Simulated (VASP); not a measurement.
Runs of VASP 6.6.1 on Si2W. The structure is that of space group P4/mmm (No. 123), or close to it. The cells are those of the table. The cell was built from a structure type or drawn by symmetry, and may not be a known phase.

| task | cell | k mesh | gap on the mesh (eV) | pressure (GPa) | relaxed volume (Å³/atom) |
| --- | --- | --- | --- | --- | --- |
| relaxation of cell and atoms | relaxed from a = 4.289, b = 4.289, c = 2.812 Å, 3 atoms | 12 × 12 × 16 | none | 0.0 | (b) |
| single point | a = 4.421, b = 4.421, c = 2.683 Å, 3 atoms | 12 × 12 × 16 | none | (a) | - |
| single point | a = 4.289, b = 4.289, c = 2.812 Å, 3 atoms | 4 × 4 × 6 | none | 0.2 | - |
| relaxation of cell and atoms | relaxed from a = 4.051, b = 4.051, c = 2.669 Å, 3 atoms | 4 × 4 × 6 | none | 0.0 | 17.26 |
| single point | a = 4.051, b = 4.051, c = 2.669 Å, 3 atoms | 4 × 4 × 6 | none | 34.9 | - |

Alike in all rows: level PBE; potentials or basis VASP PAW PBE potentials, release 64 (Si, W_sv); no spin polarisation; cutoff (eV) 500; smearing gaussian 0.1 eV.

**Question.** Fill in the values left out.

**Answer.** (a) 0.1; (b) 17.50.

Caveats: some runs use coarse meshes; spin-orbit coupling is left out, which moves the levels of the heavy elements; the volume moved by over 15 % at a fixed basis, so the end points are rough (at least some runs).

A k mesh can miss the band edges, and the runs leave out spin-orbit coupling on W.

A gap of «none» marks levels without a gap at the run's occupations.

Wall times with 3 atoms in the input: PBE single point (3 runs), 14 to 95 s each; PBE cell relaxation (2 runs), 66 s to 6.7 min each. They ran on one MPI rank of Intel Xeon Platinum 8488C (Sapphire Rapids). Launch command: `mpirun -np 1 vasp_std > vasp.out`. Each time covers all that its run computed. The hosts were shared with other jobs, which can slow a run.
